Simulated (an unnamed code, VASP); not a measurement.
## Be2CdO3 in VASP and in the unnamed code

```
CELL_PARAMETERS angstrom
2.56936 0.00000 0.00000
0.00000 2.56936 0.00000
0.00000 0.00000 7.97514
ATOMIC_POSITIONS crystal
Be 0.50000 0.50000 0.84628
Be 0.50000 0.50000 0.15372
Cd 0.50000 0.50000 0.50000
O 0.00000 0.00000 0.00000
O 0.00000 0.00000 0.70710
O 0.00000 0.00000 0.29290
```

Change from the starting cell: species swapped into the MgSc3Ru2 type (P4/mmm, No. 123).

Alike in both runs: functional PBE; k mesh 14 × 14 × 6; occupations gaussian, width 0.1 eV; no spin polarisation.

The unnamed code relaxed the structure, and its values are those at the end. VASP's run is a single point on that final structure, the one shown.

|  | VASP | unnamed code |
| --- | --- | --- |
| version | VASP 6.6.1 | unnamed code |
| potentials or method | VASP PAW PBE potentials, release 64 (Be, Cd_sv_GW, O) | scalar-relativistic, plane waves, PAW |
| plane-wave cutoff (eV) | 700 | 420 |
| valence electrons in the cell | 42 | 42 |

|  | VASP | unnamed code | unnamed code less VASP |
| --- | --- | --- | --- |
| gap on the k mesh at the Fermi level (eV) | none | none | - |
| pressure (GPa) | -0.3 | 0.0 | +0.27 |

A gap of «none» marks a metal or a gap that the smearing closes.

Time and hardware:

|  | VASP | unnamed code |
| --- | --- | --- |
| wall time | not given | 86 s |
| run on | 1 core | 1 thread |
| processor | Intel Xeon Platinum 8259CL (Skylake/Cascade Lake) | Intel Xeon Platinum 8259CL (Skylake/Cascade Lake) |
| launch command | `mpirun -np 1 vasp_std > vasp.out` | `dft run input.yaml --threads 1 --pin off --max-ram 2560MiB --backend cpu --events-out ev --progress --plain --runs-dir out` |

Each time is that of a single run on a shared host, so it is rough. The unnamed code's time covers its whole relaxation, of 5 steps. The unnamed code was a development build.
